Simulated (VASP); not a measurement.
Input of a VASP 6.6.1 run:

Contents of INCAR:

```
ALGO     = Normal         # electronic algorithm
EDIFF    = 1E-8           # SCF threshold, eV
ENCUT    = 520            # plane-wave cutoff, eV
GGA      = PE             # functional
GGA_COMPAT= False        
ISIF     = 2              # what is computed and relaxed
ISMEAR   = -1             # smearing method
LASPH    = True           # aspherical terms in the spheres
LCHARG   = False          # write CHGCAR
LEFG     = True         
LREAL    = False          # projectors in reciprocal space
LWAVE    = False          # write WAVECAR
NBANDS   = 11             # bands
NELM     = 120            # most SCF steps
PREC     = Accurate       # precision mode
SIGMA    = 0.03           # smearing width, eV
```

Contents of KPOINTS:

```
k-points
0
Gamma
  14 14 14
```

Contents of POSCAR:

```
AlN
1.0
    0.0000000000      1.9741967065      2.0352543366
    1.9741967065      0.0000000000      2.0352543366
    1.9741967065      1.9741967065      0.0000000000
Al N
1 1
Direct
    0.0000000000      0.0000000000      0.0000000000
    0.5000000000      0.5000000000      0.5000000000
```

Potentials or basis: VASP PAW PBE potentials, release 64 (Al, N).

Command:

```bash
$ cat potpaw_PBE.64/Al/POTCAR potpaw_PBE.64/N/POTCAR > POTCAR
$ mpirun -np 1 vasp_std > vasp.out
```

(1) Estimate the pressure.

(2) Estimate the band gap on the k mesh.

Answers

(1) 17.5 GPa.

(2) 4.78 eV (least direct gap 6.13 eV).

Caveat: the cell differs from its parent crystal (x and y stretched by -3 %, z held); the stress differs along the axes, from 10 to 21 GPa; without QUAD_EFG the Cq values of the log hold for a quadrupole moment of 1 mb, not for the nuclei.

Time and hardware: the VASP run behind this (2 atoms in its input) needed 25 s on one MPI rank of Intel Xeon Platinum 8488C (Sapphire Rapids). The host was shared, so the time is rough.
